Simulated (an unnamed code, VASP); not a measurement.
One calculation of VH2, two programs

The input INCAR:

```
  ALGO = Normal
  EDIFF = 1E-6
  ENCUT = 520
  GGA = PS
  ISIF = 2
  ISMEAR = -1
  LASPH = True
  LCHARG = False
  LREAL = False
  LWAVE = False
  NBANDS = 14
  NELM = 60
  PREC = Accurate
  SIGMA = 0.15
```

KPOINTS

```
k-points
0
Gamma
  18 18 18
```

File POSCAR:

```
VH2
1.0
    0.0000000000      2.0703835426      2.0703835426
    2.0703835426      0.0000000000      2.0703835426
    2.0703835426      2.0703835426      0.0000000000
V H
1 2
Direct
    0.0000000000      0.0000000000      0.0000000000
    0.2500000000      0.2500000000      0.2500000000
    0.7500000000      0.7500000000      0.7500000000
```

Input for the unnamed code:

```yaml
crystal:
  lattice:
    - [0.0, 2.0703835426, 2.0703835426]
    - [2.0703835426, 0.0, 2.0703835426]
    - [2.0703835426, 2.0703835426, 0.0]
  atoms:
    - { symbol: V, position: [0.0, 0.0, 0.0] }
    - { symbol: H, position: [0.25, 0.25, 0.25] }
    - { symbol: H, position: [0.75, 0.75, 0.75] }
basis:
  ecutwfc: 420
kpoints:
  mp_grid: { grid: [18, 18, 18] }
hamiltonian:
  xc: pbesol
scf:
  occupations: { method: fermi_dirac, width: 0.15 }
output:
  forces: true
  stress: true
  eigenvalues: true
```

Alike in both runs: task single point; functional PBEsol; k mesh 18 × 18 × 18; occupations fermi-dirac, width 0.15 eV; no spin polarisation.

|  | VASP | unnamed code |
| --- | --- | --- |
| version | VASP 6.6.1 | unnamed code |
| potentials or method | VASP PAW PBE potentials, release 64 (V_sv, H) | scalar-relativistic, plane waves, PAW |
| plane-wave cutoff (eV) | 520 | 420 |
| valence electrons in the cell | 15 | 15 |

|  | VASP | unnamed code | unnamed code less VASP |
| --- | --- | --- | --- |
| gap on the k mesh at the Fermi level (eV) | none | none | - |
| pressure (GPa) | 4.0 | 3.9 | -0.12 |

VASP's potentials were made for PBE, not for PBEsol. A gap of «none» marks a metal or a gap that the smearing closes.

Time and hardware:

|  | unnamed code | VASP |
| --- | --- | --- |
| wall time | 2.4 s | not given |
| run on | 1 thread | 1 core |
| processor | Arm Neoverse V1 | Intel Xeon 6975P-C (Granite Rapids) |
| launch command | `dft run input.yaml --threads 1 --pin off --max-ram 3072MiB --backend cpu --events-out ev --progress --plain --runs-dir out` | `mpirun -np 1 vasp_std > vasp.out` |

Each time is that of a single run on a host shared with other jobs, which can slow it. A run may also have computed things that aren't shown. The unnamed code was a development build. These times show the scale of the cost.
